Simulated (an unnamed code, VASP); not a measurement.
# InSe: VASP beside the unnamed code

```
In Se
1.0
     1.98066    1.14353    8.05961
    -1.98066    1.14353    8.05961
     0.00000   -2.28707    8.05961
In Se
2 2
Direct
  0.99885 0.99885 0.99885
  0.11254 0.11254 0.11254
  0.61219 0.61219 0.61219
  0.83243 0.83243 0.83243
```

Alike in both runs: functional PBEsol; dispersion D3(BJ); k mesh 12 × 12 × 12; occupations gaussian, width 0.02 eV; no spin polarisation.

The unnamed code relaxed the structure, and its values are those at the end. VASP's run is a single point on that final structure, the one shown.

|  | VASP | unnamed code |
| --- | --- | --- |
| version | VASP 6.6.1 | unnamed code |
| potentials or method | VASP PAW PBE potentials, release 64 (In_d, Se), cutoff 520 eV | scalar-relativistic, all-electron LAPW |

```csv
,VASP,unnamed code,unnamed code less VASP
gap on the k mesh at the Fermi level (eV),0.33,0.34,+0.017
least direct gap on the mesh (eV),0.33,0.34,+0.017
pressure (GPa),0.1,0.0,-0.06
rms of the force components (eV/Å),0.011,0.000,-0.0110
```

VASP's potentials were made for PBE, not for PBEsol. The unnamed code ran all-electron here, and VASP with PAW potentials.

How long it took:

- unnamed code: 36 min of wall time on 2 threads of an Intel Xeon at 2.7 GHz, started by `dft run input.yaml --threads 2 --pin off --max-ram 5120MiB --backend cpu --events-out ev --progress --plain --runs-dir out`.

Each time is that of a single run on a host shared with other jobs, which can slow it. The unnamed code's time covers its whole relaxation, of 6 steps. The unnamed code was a development build. These times show the scale of the cost.
